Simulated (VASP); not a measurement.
## Si4B2F: single point with PBE

The system is Si4B2F.

```
Si B F
1.0
     0.00000    4.64318    4.64318
     4.64318    0.00000    4.64318
     4.64318    4.64318    0.00000
Si B F
8 4 2
Direct
  0.89743 0.89743 0.89743
  0.94229 0.35257 0.35257
  0.89743 0.89743 0.30771
  0.35257 0.94229 0.35257
  0.30771 0.89743 0.89743
  0.35257 0.35257 0.35257
  0.89743 0.30771 0.89743
  0.35257 0.35257 0.94229
  0.12500 0.12500 0.12500
  0.62500 0.12500 0.12500
  0.12500 0.12500 0.62500
  0.12500 0.62500 0.12500
  0.50000 0.50000 0.50000
  0.75000 0.75000 0.75000
```

The cell was built from a structure type or drawn by symmetry, and may not be a known phase.

```yaml
Program: VASP 6.6.1
Task: single point
Functional: PBE
Potentials_or_basis: VASP PAW PBE potentials, release 64 (Si, B, F)
Cutoff: 520 eV
k_mesh: 8 × 8 × 8
Occupations: gaussian, width 0.1 eV
Spin: no spin polarisation
```

```
Pressure               : -0.1 GPa
Largest force          : 0.020 eV/Å
Band gap on the k mesh : zero (bands 29 and 30 overlap by 0.69 eV)
```

Forces on the atoms (eV/Å):
```
Si   0.012  0.012  0.012
Si  -0.012  0.012  0.012
Si  -0.012 -0.012  0.012
Si   0.012 -0.012  0.012
Si   0.012 -0.012 -0.012
Si  -0.012 -0.012 -0.012
Si  -0.012  0.012 -0.012
Si   0.012  0.012 -0.012
B    0.000  0.000  0.000
B    0.000  0.000  0.000
B    0.000  0.000  0.000
B    0.000  0.000  0.000
F    0.000  0.000  0.000
F    0.000  0.000  0.000
```

Levels at points of the mesh, in eV from the Fermi level:
```
           k point  band 26  band 27  band 28  band 29  band 30  band 31  band 32  band 33
(0.00, 0.00, 0.00)    -2.04    -2.04    -2.04    -0.68     1.54     1.54     2.02     2.02
(0.50, 0.00, 0.00)    -1.22    -1.13    -0.86    -0.86     0.56     0.56     1.93     2.21
(0.50, 0.50, 0.00)    -1.06    -0.75    -0.75    -0.64    -0.64     0.60     0.60     1.89
```

Wall time 7.9 min on 1 thread of Intel(R) Xeon(R) Platinum 8559C (Emerald Rapids), with other jobs on the host, peak memory 0.44 GiB.
